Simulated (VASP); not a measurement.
# Si (Cccm) in VASP: a series of runs, part 2 of 3

VASP 6.6.1. The steps go on from the part before.

**3. Single point, PBE**

The input, INCAR:

```
SYSTEM = Si
  PREC = Accurate
  ENCUT = 520
  EDIFF = 1E-6
  ISMEAR = 0
  SIGMA = 0.2
  LREAL = .FALSE.
  LASPH = .TRUE.
  NELM = 80
  ALGO = Normal
  ISIF = 2
  LWAVE = .FALSE.
  LCHARG = .TRUE.
  GGA = PE
  LELF = .TRUE.
  LVHAR = .TRUE.
  NBANDS = 36
```

The input, KPOINTS:

```
Automatic mesh
0
G
  6 6 2
  0 0 0
```

The input, POSCAR:

```
Si
1.0
   -4.2732712957      0.0000000000      0.0000000000
    2.1366356478     -4.2195577783      0.0000000000
    0.0000000000      0.0000000000     14.1707440091
Si
12
Direct
    0.5000000000      0.0000000000      0.3750000000
    0.5000000000      0.0000000000      0.8750000000
    0.5000000000      0.0000000000      0.1250000000
    0.5000000000      0.0000000000      0.6250000000
    0.9004397557      0.2176540845      0.2500000000
    0.9004397557      0.2176540845      0.7500000000
    0.0995602443      0.7823459155      0.2500000000
    0.0995602443      0.7823459155      0.7500000000
    0.6827856712      0.7823459155      0.0000000000
    0.6827856712      0.7823459155      0.5000000000
    0.3172143288      0.2176540845      0.0000000000
    0.3172143288      0.2176540845      0.5000000000
```

Potentials or basis: VASP PAW PBE potentials, release 64 (Si).

Started as:

```bash
cat potpaw_PBE.64/Si/POTCAR > POTCAR
mpirun -np 1 vasp_std > vasp.out
```

OUTCAR:

```text
SYSTEM = Si
   PREC = Accurate
   ENCUT = 520
   EDIFF = 1E-6
   ISMEAR = 0
   LREAL = .FALSE.
   LASPH = .TRUE.
   NELM = 80
   ISIF = 2
   GGA = PE

 ion  position               nearest neighbor table
   1  0.500  0.000  0.375-  10 2.35  12 2.35   5 2.35   7 2.35
   2  0.500  0.000  0.875-   9 2.35  11 2.35   6 2.35   8 2.35
   3  0.500  0.000  0.125-   9 2.35  11 2.35   5 2.35   7 2.35
   4  0.500  0.000  0.625-  10 2.35  12 2.35   6 2.35   8 2.35
   5  0.900  0.218  0.250-   1 2.35   3 2.35   7 2.41   7 2.56   7 3.10
   6  0.900  0.218  0.750-   2 2.35   4 2.35   8 2.41   8 2.56   8 3.10
   7  0.100  0.782  0.250-   1 2.35   3 2.35   5 2.41   5 2.56   5 3.10
   8  0.100  0.782  0.750-   2 2.35   4 2.35   6 2.41   6 2.56   6 3.10
   9  0.683  0.782  0.000-   2 2.35   3 2.35  11 2.41  11 2.56  11 3.10
  10  0.683  0.782  0.500-   1 2.35   4 2.35  12 2.41  12 2.56  12 3.10
  11  0.317  0.218  0.000-   2 2.35   3 2.35   9 2.41   9 2.56   9 3.10
  12  0.317  0.218  0.500-   1 2.35   4 2.35  10 2.41  10 2.56  10 3.10
[... 8 lines left out ...]
 A1 = (  -2.1366356478,   4.2195577783,   0.0000000000)
 A2 = (  -2.1366356479,  -4.2195577783,   0.0000000000)
 A3 = (   0.0000000000,   0.0000000000,  14.1707440091)

Analysis of symmetry for initial positions (statically):
=====================================================================
 Subroutine PRICEL returns following result:

  LATTYP: Found a base centered orthorhombic cell.
 ALAT       =     4.2732712957
 B/A-ratio  =     1.9748607033
 C/A-ratio  =     1.6580674416

  Lattice vectors:

 A1 = (  -2.1366356478,   4.2195577783,   0.0000000000)
 A2 = (  -2.1366356479,  -4.2195577783,   0.0000000000)
 A3 = (   0.0000000000,   0.0000000000,   7.0853720045)

   2 primitive cells build up your supercell.

 Routine SETGRP: Setting up the symmetry group for a
 base centered orthorhombic supercell.

 Subroutine GETGRP returns: Found  8 space group operations
 (whereof  4 operations were pure point group operations)
 out of a pool of  8 trial point group operations.

[... 167 lines left out ...]
 non-spin polarized calculation
 Gauss-broadening in eV      SIGMA  =   0.20
  energy-cutoff  :      520.00
  volume of cell :      255.52
 maximum number of plane-waves:      6924
   NGX = 15   NGY = 17   NGZ = 53

 number of electron      47.9999998 magnetization

 Free energy of the ion-electron system (eV)
  ---------------------------------------------------
  ext. energy  EPLUGINS =         0.00000000
  ---------------------------------------------------
  free energy    TOTEN  =       -60.19084894 eV

  energy without entropy =      -60.10147296  energy(sigma->0) =      -60.14616095

 E-fermi :   5.2469     XC(G=0):  -9.1955

 val. band max:        5.2460720120   @ k =   0.3333  -0.0000   0.0000
 cond. band min:       5.2659761535   @ k =   0.1667  -0.0000   0.5000
 fundamental gap:      0.0199041415
 Fermi energy:         5.2469443506

 k-point     1 :       0.0000    0.0000    0.0000
  band No.  band energies     occupation
      1      -6.7390      2.00000
      2      -6.0914      2.00000
      3      -6.0914      2.00000
      4      -4.7581      2.00000
      5      -3.1158      2.00000
      6      -0.7288      2.00000
[... 925 lines left out ...]
     35       9.0878      0.00000
     36       9.0878      0.00000

 [... further k-points ...]

------------------------ aborting loop because EDIFF is reached ----------------------------------------

  FORCE on cell =-STRESS in cart. coord.  units (eV):
  Direction    XX          YY          ZZ          XY          YZ          ZX
  --------------------------------------------------------------------------------------
  -------------------------------------------------------------------------------------
  Total       -0.3894645      0.8844360     -0.1726586      0.0000000      0.0000000      0.0000000
  in kB       -2.4420718      5.5457073     -1.0826269      0.0000000      0.0000000      0.0000000
  external PRESSURE =       0.6736695 kB  Pullay stress =       0.0000000 kB

 VOLUME and BASIS-vectors are now :
 -----------------------------------------------------------------------------
  energy-cutoff  :      520.00
  volume of cell :      255.52
      direct lattice vectors                 reciprocal lattice vectors
    -4.273271296  0.000000000  0.000000000    -0.234012758 -0.118495830  0.000000000
     2.136635648 -4.219557778  0.000000000     0.000000000 -0.236991659  0.000000000
     0.000000000  0.000000000 14.170744009     0.000000000  0.000000000  0.070567925

 POSITION                                       TOTAL-FORCE (eV/Angst)
 -----------------------------------------------------------------------------------
     -2.13664      0.00000      5.31403         0.000000      0.000000      0.000000
     -2.13664      0.00000     12.39940         0.000000      0.000000      0.000000
     -2.13664      0.00000      1.77134         0.000000      0.000000     -0.000000
     -2.13664      0.00000      8.85672         0.000000      0.000000     -0.000000
     -3.38278     -0.91840      3.54269        -0.056629     -0.022787      0.000000
     -3.38278     -0.91840     10.62806        -0.056629     -0.022787      0.000000
      1.24614     -3.30115      3.54269         0.056629      0.022787      0.000000
      1.24614     -3.30115     10.62806         0.056629      0.022787      0.000000
     -1.24614     -3.30115      0.00000        -0.056629      0.022787      0.000000
     -1.24614     -3.30115      7.08537        -0.056629      0.022787      0.000000
     -0.89050     -0.91840      0.00000         0.056629     -0.022787      0.000000
     -0.89050     -0.91840      7.08537         0.056629     -0.022787      0.000000
 -----------------------------------------------------------------------------------
    total drift:                               -0.000000      0.000000     -0.000000

  FREE ENERGIE OF THE ION-ELECTRON SYSTEM (eV)
  ---------------------------------------------------
  free  energy   TOTEN  =       -60.1908489414 eV

  energy  without entropy=      -60.1014729626  energy(sigma->0) =      -60.14616095
```

OSZICAR:

```text
N       E                     dE             d eps       ncg     rms          rms(c)
DAV:   1     0.108519795680E+03    0.10852E+03   -0.17819E+04  1872   0.109E+03
DAV:   2    -0.519656728111E+02   -0.16049E+03   -0.14987E+03  2288   0.157E+02
DAV:   3    -0.612993268777E+02   -0.93337E+01   -0.90500E+01  2420   0.339E+01
DAV:   4    -0.615090439001E+02   -0.20972E+00   -0.20838E+00  2392   0.609E+00
DAV:   5    -0.615154031934E+02   -0.63593E-02   -0.63510E-02  2396   0.101E+00    0.110E+01
DAV:   6    -0.604639814630E+02    0.10514E+01   -0.10222E+00  2252   0.344E+00    0.641E+00
DAV:   7    -0.601979803312E+02    0.26600E+00   -0.11584E+00  2260   0.353E+00    0.818E-01
DAV:   8    -0.601896249946E+02    0.83553E-02   -0.16325E-01  2148   0.158E+00    0.499E-01
DAV:   9    -0.601908977980E+02   -0.12728E-02   -0.65039E-03  2340   0.352E-01    0.206E-01
DAV:  10    -0.601907394592E+02    0.15834E-03   -0.17864E-03  2256   0.155E-01    0.667E-02
DAV:  11    -0.601908471777E+02   -0.10772E-03   -0.40185E-04  2372   0.788E-02    0.410E-02
DAV:  12    -0.601908500841E+02   -0.29065E-05   -0.76192E-05  2232   0.333E-02    0.150E-02
DAV:  13    -0.601908486210E+02    0.14631E-05   -0.14272E-05  2108   0.147E-02    0.623E-03
DAV:  14    -0.601908489414E+02   -0.32036E-06   -0.11296E-06  1392   0.439E-03
   1 F= -.60190849E+02 E0= -.60146161E+02  d E =-.893760E-01
```

Wall time 2.7 min (1 thread of Intel Xeon Platinum 8488C (Sapphire Rapids), shared host); peak memory 0.41 GiB.

Results:

* Free energy: -60.1908 eV
* Pressure: 0.1 GPa
* Largest force: 0.061 eV/Å
* Band gap on the k mesh: zero (bands 24 and 25 overlap by 0.57 eV)

Forces on the atoms (eV/Å):
```
Si   0.000  0.000  0.000
Si   0.000  0.000  0.000
Si   0.000  0.000  0.000
Si   0.000  0.000  0.000
Si  -0.057 -0.023  0.000
Si  -0.057 -0.023  0.000
Si   0.057  0.023  0.000
Si   0.057  0.023  0.000
Si  -0.057  0.023  0.000
Si  -0.057  0.023  0.000
Si   0.057 -0.023  0.000
Si   0.057 -0.023  0.000
```

Stress tensor (GPa, compression positive):
```
-0.24  0.00  0.00
 0.00  0.55  0.00
 0.00  0.00 -0.11
```

Levels at points of the mesh, in eV from the Fermi level:
| k point | band 21 | band 22 | band 23 | band 24 | band 25 | band 26 | band 27 | band 28 |
| --- | --- | --- | --- | --- | --- | --- | --- | --- |
| (0.00, 0.00, 0.00) | -1.58 | -1.58 | -1.16 | -0.94 | 0.19 | 0.63 | 0.63 | 0.63 |
| (0.50, 0.00, 0.00) | -1.60 | -1.59 | -1.49 | -1.47 | 0.36 | 1.42 | 2.17 | 2.48 |
| (0.00, 0.50, 0.00) | -1.50 | -0.81 | -0.81 | -0.02 | 1.26 | 1.87 | 1.97 | 2.73 |
| (0.00, 0.00, 0.50) | -1.42 | -1.42 | -1.29 | -1.29 | 0.32 | 0.32 | 0.87 | 0.87 |
| (0.50, 0.00, 0.50) | -1.39 | -1.39 | -1.06 | -1.06 | 0.65 | 0.65 | 1.90 | 1.90 |
| (0.00, 0.50, 0.50) | -1.88 | -1.88 | 0.17 | 0.17 | 1.33 | 1.33 | 2.52 | 2.52 |

Caveat: semilocal functionals underestimate gaps, and a narrow one can read as zero.

**4. Single point, PBE+D4**

This run uses another cell than the first one, of 20.33 Å³/atom.

The input, INCAR:

```
SYSTEM = Si
PREC = Accurate
ENCUT = 520
EDIFF = 1E-6
ISMEAR = 0
SIGMA = 0.1
LREAL = .FALSE.
LASPH = .TRUE.
NELM = 80
ALGO = Normal
ISIF = 2
LWAVE = .FALSE.
LCHARG = .TRUE.
GGA = PE
IVDW = 13
LELF = .TRUE.
LVHAR = .TRUE.
NBANDS = 21
```

The input, KPOINTS:

```
Automatic mesh
0
G
  10 10 6
  0 0 0
```

The input, POSCAR:

```
Si
1.0
    2.0696803016     -4.2082406249      0.0000000000
    2.0696803016      4.2082406249      0.0000000000
    0.0000000000      0.0000000000      7.0025798655
Si
6
Direct
    0.5000000000      0.5000000000      0.7500000000
    0.5000000000      0.5000000000      0.2500000000
    0.3129039166      0.0908753009      0.5000000000
    0.6870960834      0.9091246991      0.5000000000
    0.0908753009      0.3129039166      0.0000000000
    0.9091246991      0.6870960834      0.0000000000
```

Started as:

```bash
cat potpaw_PBE.64/Si/POTCAR > POTCAR
mpirun -np 1 vasp_std > vasp.out
```

Wall time 3.3 min (1 thread of Intel Xeon Platinum 8488C (Sapphire Rapids), shared host); peak memory 0.38 GiB.

Results (log left out):

- Free energy: -31.9686 eV
- Pressure: -0.1 GPa
- Largest force: 0.010 eV/Å
- Band gap on the k mesh: zero (bands 12 and 13 overlap by 1.25 eV)
- Dispersion energy per atom: -0.320 eV

Forces on the atoms (eV/Å):
```
Si   0.000  0.000  0.000
Si   0.000  0.000  0.000
Si   0.004  0.009  0.000
Si  -0.004 -0.009  0.000
Si   0.004 -0.009  0.000
Si  -0.004  0.009  0.000
```

Levels at points of the mesh, in eV from the Fermi level:
| k point | band 8 | band 9 | band 10 | band 11 | band 12 | band 13 | band 14 | band 15 | band 16 | band 17 |
| --- | --- | --- | --- | --- | --- | --- | --- | --- | --- | --- |
| (0.00, 0.00, 0.00) | -2.83 | -2.18 | -1.49 | -1.03 | -0.96 | 0.24 | 0.48 | 1.21 | 1.38 | 1.81 |
| (0.50, 0.00, 0.00) | -4.15 | -2.24 | -1.69 | -1.67 | -1.41 | 1.53 | 2.07 | 2.70 | 2.96 | 3.47 |
| (0.50, 0.50, 0.00) | -2.32 | -2.25 | -1.69 | -1.47 | 0.14 | 1.32 | 1.95 | 2.09 | 4.09 | 4.49 |
| (0.00, 0.00, 0.50) | -3.55 | -2.18 | -2.18 | -1.56 | -1.56 | 0.65 | 0.65 | 2.87 | 2.87 | 3.09 |
| (0.50, 0.00, 0.50) | -3.60 | -3.28 | -1.95 | -1.82 | -1.71 | 0.34 | 2.66 | 2.72 | 2.92 | 3.71 |
| (0.50, 0.50, 0.50) | -2.94 | -2.87 | -2.87 | -0.87 | -0.87 | 2.98 | 2.98 | 4.06 | 4.06 | 4.19 |

(Continued in part 3 of 3.)

The gap in the log of VASP goes by the Fermi energy; the results here count the filled bands.